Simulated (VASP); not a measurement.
Here is a VASP 6.6.1 calculation.

INCAR

```
  PREC = Accurate
  ENCUT = 500
  EDIFF = 1E-6
  ISMEAR = -1
  SIGMA = 0.15
  LREAL = False
  LASPH = True
  NELM = 120
  ALGO = Normal
  ISIF = 2
  LWAVE = False
  LCHARG = True
  GGA = RP
  LELF = True
  LVHAR = True
  NBANDS = 16
  GGA_COMPAT = False
```

The input KPOINTS:

```
Automatic mesh
0
Gamma
  10 10 8
```

The input POSCAR:

```
ZrB2
1.0
    3.1700000000      0.0000000000      0.0000000000
   -1.5850000000      2.7453000000      0.0000000000
    0.0000000000      0.0000000000      3.5330000000
Zr B
1 2
Direct
    0.0000000000      0.0000000000      0.0000000000
    0.3333333333      0.6666666667      0.5000000000
    0.6666666667      0.3333333333      0.5000000000
```

Potentials or basis: VASP PAW PBE potentials, release 64 (Zr_sv, B).

Launch:

```sh
$ cat potpaw_PBE.64/Zr_sv/POTCAR potpaw_PBE.64/B/POTCAR > POTCAR
$ mpirun -np 1 vasp_std > vasp.out
```

What does it give for the pressure?

4.5 GPa.

Predict the band gap on the k mesh.

zero (bands 9 and 10 overlap by 0.80 eV).

Stress tensor (GPa, compression positive):
```
4.35 0.00 0.00
0.00 4.35 0.00
0.00 0.00 4.85
```

Caveat: the cell stands under pressure; the PAW data sets were made with another functional, which shifts forces and pressure a little.

Timing: the RPBE single point behind this (3 atoms in its input) took 46 s of wall time on one MPI rank of Intel Xeon 8481C. The host was shared with other jobs.
